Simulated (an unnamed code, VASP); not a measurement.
# Two plane-wave programs on Ba

```
CELL_PARAMETERS angstrom
2.08643 -3.61504 0.00000
2.08643 3.61504 0.00000
0.00000 0.00000 3.84692
ATOMIC_POSITIONS crystal
Ba 0.00000 0.00000 0.00000
```

Alike in both runs: functional PBE; dispersion D3(BJ); k mesh 12 × 12 × 12; occupations gaussian, width 0.1 eV; no spin polarisation.

The unnamed code relaxed the structure, and its values are those at the end. VASP's run is a single point on that final structure, the one shown.

```csv
,VASP,unnamed code
version,VASP 6.6.1,unnamed code
potentials or method,"VASP PAW PBE potentials, release 64 (Ba_sv)","scalar-relativistic, plane waves, PAW"
plane-wave cutoff (eV),520,420
valence electrons in the cell,10,10
```

The unnamed code gave:

- gap on the k mesh at the Fermi level (eV): none
- pressure (GPa): 0.0

Estimate VASP's values.

gap on the k mesh at the Fermi level (eV): none; pressure (GPa): 0.1.

A gap of «none» marks a metal or a gap that the smearing closes.

Neither program's run includes spin-orbit coupling.

Run times:

- unnamed code: 46 s of wall time on 1 thread of an Arm Neoverse N1, started by `dft run input.yaml --threads 1 --pin off --max-ram 3072MiB --backend cpu --events-out ev --progress --plain --runs-dir out`.

Each time is that of a single run on a host shared with other jobs, which can slow it. The unnamed code's time covers its whole relaxation, of 2 steps. The unnamed code was a development build. These times show the scale of the cost.
